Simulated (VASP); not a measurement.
# C in VASP: single point with LDA

Aim: the single point of C with LDA.

All numbers are computed with VASP 6.6.1; they aren't measurements. Logs are shortened: lines on timing, memory, paths and dates and some standing lists are left out, and cuts for length are marked.

### 1 The cell of the first run

The cell holds a slab with vacuum, 8 atoms: a = 4.889 Å, b = 4.889 Å, c = 21.375 Å, α = 90.00°, β = 90.00°, γ = 120.00°.

### 2 Single point, LDA

INCAR

```
SYSTEM = C
PREC     = Accurate       ! precision mode
ENCUT    = 520            ! plane-wave cutoff, eV
EDIFF    = 1E-6           ! SCF threshold, eV
ISMEAR   = 0              ! smearing method
SIGMA    = 0.04           ! smearing width, eV
LREAL    = .False.        ! projectors in reciprocal space
LASPH    = .True.         ! aspherical terms in the spheres
NELM     = 120            ! most SCF steps
ALGO     = Normal         ! electronic algorithm
ISIF     = 2              ! what is computed and relaxed
LWAVE    = .False.        ! write WAVECAR
LCHARG   = .False.        ! write CHGCAR
LDIPOL   = .True.       
IDIPOL   = 3            
DIPOL    = 0.5 0.5 0.711
GGA      = CA             ! functional
NBANDS   = 26             ! bands
GGA_COMPAT= .False.      
NELMDL   = -8
```

KPOINTS

```
Automatic mesh
0
Gamma
  9 9 1
  0 0 0
```

POSCAR

```
C
1.0
    4.8889137556      0.0000000000      0.0000000000
   -2.4444568778      4.2339235092      0.0000000000
    0.0000000000      0.0000000000     21.3745905516
C
8
Direct
    0.8332774774     -0.0001095085      0.7108643932
    0.8332796807      0.5000558559      0.7108643932
    0.3333333333      0.0000000000      0.7106234466
    0.3334428419      0.5000536526      0.7108643932
   -0.0001095085      0.8332774774      0.7108643932
    0.0000000000      0.3333333333      0.7106234466
    0.5000558559      0.8332796807      0.7108643932
    0.5000536526      0.3334428419      0.7108643932
```

Potentials or basis: VASP PAW LDA potentials, release 64 (C).

On the command line:

```bash
$ cat potpaw_LDA.64/C/POTCAR > POTCAR
$ mpirun -np 1 vasp_std > vasp.out
```

OUTCAR:

```text
SYSTEM = C
   PREC = Accurate
   ENCUT = 520
   EDIFF = 1E-6
   ISMEAR = 0
   LREAL = .False.
   LASPH = .True.
   NELM = 120
   ISIF = 2
   GGA = CA
   NELMDL = -8

 ion  position               nearest neighbor table
   1  0.833  1.000  0.711-   7 1.41   5 1.41   6 1.41
   2  0.833  0.500  0.711-   5 1.41   8 1.41   6 1.41
   3  0.333  0.000  0.711-   5 1.41   8 1.41   7 1.41
   4  0.333  0.500  0.711-   8 1.41   7 1.41   6 1.41
   5  1.000  0.833  0.711-   2 1.41   1 1.41   3 1.41
   6  0.000  0.333  0.711-   1 1.41   2 1.41   4 1.41
   7  0.500  0.833  0.711-   1 1.41   4 1.41   3 1.41
   8  0.500  0.333  0.711-   4 1.41   2 1.41   3 1.41

  LATTYP: Found a hexagonal cell.
 ALAT       =     4.8889137556
 C/A-ratio  =     4.3720531022

  Lattice vectors:

 A1 = (   4.8889137556,   0.0000000000,   0.0000000000)
 A2 = (  -2.4444568778,   4.2339235092,   0.0000000000)
 A3 = (   0.0000000000,   0.0000000000,  21.3745905516)

Analysis of symmetry for initial positions (statically):
=====================================================================
 Subroutine PRICEL returns:
 Original cell was already a primitive cell.

 Routine SETGRP: Setting up the symmetry group for a
 hexagonal supercell.

 Subroutine GETGRP returns: Found 12 space group operations
 (whereof  2 operations were pure point group operations)
 out of a pool of 24 trial point group operations.

The static configuration has the point symmetry C_1h.
 The point group associated with its full space group is C_6v.

Analysis of symmetry for dynamics (positions and initial velocities):
=====================================================================
 Subroutine PRICEL returns:
 Original cell was already a primitive cell.

 Routine SETGRP: Setting up the symmetry group for a
 hexagonal supercell.

 Subroutine GETGRP returns: Found 12 space group operations
 (whereof  2 operations were pure point group operations)
 out of a pool of 24 trial point group operations.

The dynamic configuration has the point symmetry C_1h.
 The point group associated with its full space group is C_6v.

 Subroutine INISYM returns: Found 12 space group operations
 (whereof  2 operations are pure point group operations),
 and found     1 'primitive' translations

----------------------------------------------------------------------------------------

                                     Primitive cell

  volume of cell :     442.4388

  direct lattice vectors                    reciprocal lattice vectors
     4.888913756  0.000000000  0.000000000     0.204544414  0.118093773  0.000000000
    -2.444456878  4.233923509  0.000000000     0.000000000  0.236187545  0.000000000
     0.000000000  0.000000000 21.374590552     0.000000000  0.000000000  0.046784522

  length of vectors
     4.888913756  4.888913756 21.374590552     0.236187545  0.236187545  0.046784522

  position of ions in fractional coordinates (direct lattice)
     0.833277477  0.999890491  0.710864393
     0.833279681  0.500055856  0.710864393
     0.333333333  0.000000000  0.710623447
     0.333442842  0.500053653  0.710864393
     0.999890491  0.833277477  0.710864393
     0.000000000  0.333333333  0.710623447
     0.500055856  0.833279681  0.710864393
     0.500053653  0.333442842  0.710864393

  ion indices of the primitive-cell ions
   primitive index   ion index
                 1           1
                 2           2
                 3           3
                 4           4
                 5           5
                 6           6
                 7           7
                 8           8

----------------------------------------------------------------------------------------

 KPOINTS: Automatic mesh

Automatic generation of k-mesh.
 Grid dimensions read from file:
 generate k-points for:    9    9    1

 Generating k-lattice:

  Cartesian coordinates                     Fractional coordinates (reciprocal lattice)
     0.022727157  0.013121530  0.000000000     0.111111111  0.000000000  0.000000000
     0.000000000  0.026243061  0.000000000     0.000000000  0.111111111  0.000000000
     0.000000000  0.000000000  0.046784522     0.000000000  0.000000000  1.000000000

  Length of vectors
     0.026243061  0.026243061  0.046784522

  Shift w.r.t. Gamma in fractional coordinates (k-lattice)
     0.000000000  0.000000000  0.000000000

 Subroutine IBZKPT returns following result:
 ===========================================

 Found     12 irreducible k-points:

 Following reciprocal coordinates:
            Coordinates               Weight
  0.000000  0.000000  0.000000      1.000000
  0.111111 -0.000000  0.000000      6.000000
  0.222222  0.000000  0.000000      6.000000
  0.333333 -0.000000  0.000000      6.000000
  0.444444  0.000000  0.000000      6.000000
  0.111111  0.111111  0.000000      6.000000
  0.222222  0.111111  0.000000     12.000000
  0.333333  0.111111  0.000000     12.000000
  0.444444  0.111111  0.000000      6.000000
  0.222222  0.222222  0.000000      6.000000
  0.333333  0.222222  0.000000     12.000000
  0.333333  0.333333  0.000000      2.000000
   k-points           NKPTS =     12   k-points in BZ     NKDIM =     12   number of bands    NBANDS=     26
   number of dos      NEDOS =    301   number of ions     NIONS =      8
   total plane-waves  NPLWV = 207360
   dimension x,y,z NGX =    36 NGY =   36 NGZ =  160
   dimension x,y,z NGXF=    72 NGYF=   72 NGZF=  320
   ions per type =               8
   NGX,Y,Z   is equivalent  to a cutoff of  12.24, 12.24, 12.44 a.u.
   NGXF,Y,Z  is equivalent  to a cutoff of  24.48, 24.48, 24.89 a.u.
 SYSTEM =  C
   PREC   = accura    normal or accurate (medium, high low for compatibility)
   ISTART =      0    job   : 0-new  1-cont  2-samecut
   ICHARG =      2    charge: 1-file 2-atom 10-const
   ISPIN  =      1    spin polarized calculation?
   LNONCOLLINEAR =      F non collinear calculations
   LSORBIT =      F    spin-orbit coupling
   LASPH  =      T    aspherical Exc in radial PAW
   ENCUT  =  520.0 eV  38.22 Ry    6.18 a.u.   9.09  9.09 39.74*2*pi/ulx,y,z
   NELM   =    120;   NELMIN=  2; NELMDL= -8     # of ELM steps
   EDIFF  = 0.1E-05   stopping-criterion for ELM
   LREAL  =      F    real-space projection
   EDIFFG = 0.1E-04   stopping-criterion for IOM
   NSW    =      0    number of steps for IOM
   IBRION =     -1    ionic relax: 0-MD 1-quasi-New 2-CG
   NFREE  =      0    steps in history (QN), initial steepest desc. (CG)
   ISIF   =      2    stress and relaxation
   ISYM   =      2    0-nonsym 1-usesym 2-fastsym
   POTIM  = 0.5000    time-step for ionic-motion
   TEBEG  =    0.0;   TEEND  =   0.0 temperature during run
   PSTRESS=    0.0 pullay stress
   NELECT =      32.0000    total number of electrons
   NUPDOWN=      -1.0000    fix difference up-down
   EMIN   =  10.00;   EMAX   =-10.00  energy-range for DOS
   EFERMI =   0.00;   METHOD = LEGACY
   ISMEAR =     0;   SIGMA  =   0.04  broadening in eV -4-tet -1-fermi 0-gaus
   EFERMI_NEDOS =   21; number of points for ismear=-14 and -15
   IALGO  =     38    algorithm
   IMIX   =      4    mixing-type and parameters
     AMIX     =   0.40;   BMIX     =  1.00
     AMIX_MAG =   1.60;   BMIX_MAG =  1.00
  volume/ion in A,a.u.               =      55.30       373.22
  Fermi-wavevector in a.u.,A,eV,Ry     =   0.682088  1.288959  6.330030  0.465244
  Thomas-Fermi vector in A             =   1.761060
   LORBIT       =      0    0 simple, 1 ext, 2 COOP (PROOUT), +10 PAW based schemes
   GGA     = CA    functional components
   LHFCALC =     F    Hartree Fock is set to
   AEXX    =    0.0000 exact exchange contribution
   IVDW    =     0    specifies the selected vdW correction
   LEPSILON=     F    determine dielectric tensor
   LRPA    =     F    only Hartree local field effects (RPA)
 non-spin polarized calculation
 Gauss-broadening in eV      SIGMA  =   0.04
  energy-cutoff  :      520.00
  volume of cell :      442.44
 maximum number of plane-waves:     11941
   NGX = 19   NGY = 19   NGZ = 79

 dipolmoment           0.000000      0.000000      0.000005 electrons x Angstroem

 number of electron      31.9999994 magnetization

 dipolmoment           0.000000      0.000000     -0.000005 electrons x Angstroem

 Free energy of the ion-electron system (eV)
  ---------------------------------------------------
  ext. energy  EPLUGINS =         0.00000000
  ---------------------------------------------------
  free energy    TOTEN  =       -80.69696773 eV

  energy without entropy =      -80.69585328  energy(sigma->0) =      -80.69641051

 E-fermi :  -3.0249     XC(G=0):  -2.0971

 val. band max:       -3.0248926827   @ k =   0.3333   0.3333   0.0000
 cond. band min:      -3.0248709393   @ k =   0.3333   0.3333   0.0000
 fundamental gap:      0.0000217434
 Fermi energy:        -3.0248818109

 k-point     1 :       0.0000    0.0000    0.0000
  band No.  band energies     occupation
      1     -22.5336      2.00000
      2     -17.1480      2.00000
      3     -17.1480      2.00000
      4     -17.1376      2.00000
      5     -16.3458      2.00000
      6     -16.3394      2.00000
[... 18 lines left out ...]
     25       4.1242      0.00000
     26       4.6859      0.00000

 k-point     2 :       0.1111   -0.0000    0.0000
  band No.  band energies     occupation
      1     -22.4600      2.00000
      2     -17.9821      2.00000
      3     -17.4184      2.00000
      4     -17.4140      2.00000
      5     -15.9487      2.00000
      6     -15.9471      2.00000
[... 18 lines left out ...]
     25       4.2257      0.00000
[... 260 lines left out ...]
     25       4.1166      0.00000
     26       4.2540      0.00000

 k-point    12 :       0.3333    0.3333    0.0000
  band No.  band energies     occupation
      1     -20.5740      2.00000
      2     -20.5655      2.00000
      3     -20.5655      2.00000
      4     -15.4858      2.00000
      5     -15.4858      2.00000
      6     -13.8067      2.00000
[... 18 lines left out ...]
     25       3.9963      0.00000
     26       3.9964      0.00000

------------------------ aborting loop because EDIFF is reached ----------------------------------------

 vacuum level on the upper side and lower side of the slab       (xc-potential included)        -0.154        -0.153

  FORCE on cell =-STRESS in cart. coord.  units (eV):
  Direction    XX          YY          ZZ          XY          YZ          ZX
  --------------------------------------------------------------------------------------
  -------------------------------------------------------------------------------------
  Total        0.6080584      0.6080584     -0.0566301     -0.0000000     -0.0000000      0.0000000
  in kB        2.2019257      2.2019257     -0.2050713     -0.0000000     -0.0000000      0.0000000
  external PRESSURE =       1.3995934 kB  Pullay stress =       0.0000000 kB

 VOLUME and BASIS-vectors are now :
 -----------------------------------------------------------------------------
  energy-cutoff  :      520.00
  volume of cell :      442.44
      direct lattice vectors                 reciprocal lattice vectors
     4.888913756  0.000000000  0.000000000     0.204544414  0.118093773  0.000000000
    -2.444456878  4.233923509  0.000000000     0.000000000  0.236187545  0.000000000
     0.000000000  0.000000000 21.374590552     0.000000000  0.000000000  0.046784522

 POSITION                                       TOTAL-FORCE (eV/Angst)
 -----------------------------------------------------------------------------------
      1.62963      4.23346     15.19444         0.000000      0.039025     -0.023102
      2.85147      2.11720     15.19444         0.033797     -0.019513     -0.023102
      1.62964      0.00000     15.18929         0.000000      0.000000      0.069305
      0.40781      2.11719     15.19444        -0.033797     -0.019513     -0.023102
      2.85147      3.52803     15.19444         0.033797      0.019513     -0.023102
     -0.81482      1.41131     15.18929         0.000000     -0.000000      0.069305
      0.40781      3.52804     15.19444        -0.033797      0.019513     -0.023102
      1.62963      1.41177     15.19444         0.000000     -0.039025     -0.023102
 -----------------------------------------------------------------------------------
    total drift:                                0.000000     -0.001886      0.000157

  FREE ENERGIE OF THE ION-ELECTRON SYSTEM (eV)
  ---------------------------------------------------
  free  energy   TOTEN  =       -80.6969677321 eV

  energy  without entropy=      -80.6958532837  energy(sigma->0) =      -80.69641051

 vacuum level on the upper side and lower side of the slab         1.298         1.299
```

Run time: 3.4 min. Hardware: 1 thread of Intel Xeon 8481C, shared host; peak memory 0.39 GiB.

Results:

```yaml
Free_energy: -80.6970 eV
Largest_force: 0.069 eV/Å
Band_gap_on_the_k_mesh: zero (filled and empty bands touch)
```

Forces in eV/Å, atoms in the order of the input:
```
C    0.000  0.039 -0.023
C    0.034 -0.020 -0.023
C    0.000  0.000  0.069
C   -0.034 -0.020 -0.023
C    0.034  0.020 -0.023
C    0.000  0.000  0.069
C   -0.034  0.020 -0.023
C    0.000 -0.039 -0.023
```
